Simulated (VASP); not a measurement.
Input of a VASP 6.6.1 run:

File INCAR:

```
PREC = Accurate
ENCUT = 450
EDIFF = 1E-7
ISMEAR = 0
SIGMA = 0.05
LREAL = F
LASPH = T
NELM = 120
ALGO = Normal
ISIF = 2
LWAVE = F
LCHARG = F
GGA = PE
IVDW = 12
IBRION = 2
NSW = 80
EDIFFG = -0.01
GGA_COMPAT = F
NELMIN = 4
NELMDL = -8
```

KPOINTS

```
Automatic mesh
0
Gamma
  1 1 1
```

The input POSCAR:

```
WCl6
1.0
   14.0000000000      0.0000000000      0.0000000000
    0.0000000000     14.0000000000      0.0000000000
    0.0000000000      0.0000000000     14.0000000000
W Cl
1 6
Direct
    0.5000000000      0.5000000000      0.5000000000
    0.6628571400      0.5000000000      0.5000000000
    0.3371428600      0.5000000000      0.5000000000
    0.5000000000      0.6628571400      0.5000000000
    0.5000000000      0.3371428600      0.5000000000
    0.5000000000      0.5000000000      0.6628571400
    0.5000000000      0.5000000000      0.3371428600
```

Potentials or basis: VASP PAW PBE potentials, release 64 (W_sv, Cl).

Launch:

```sh
$ cat potpaw_PBE.64/W_sv/POTCAR potpaw_PBE.64/Cl/POTCAR > POTCAR
$ mpirun -np 1 vasp_gam > vasp.out
```

Question: Estimate the energy gained by relaxing.

Answer: 4.7 meV/atom.

Question: Estimate the gap between the frontier levels.

Answer: 2.14 eV.

Question: Predict the dispersion energy per atom.

Answer: -0.068 eV.

Step by step:
```tsv
step	energy change (eV)	largest force (eV/Å)	pressure (GPa)
1	0.0000	0.4869	0.12
2	-0.0330	0.0087	-0.01
```

Caveat: spin-orbit coupling is left out, which moves the levels of the heavy elements.

The PBE+D3(BJ) relaxation behind this (7 atoms in its input) took 15 min (wall time) on one MPI rank of AMD EPYC 7R13. The host was shared with other jobs, which can slow a run.
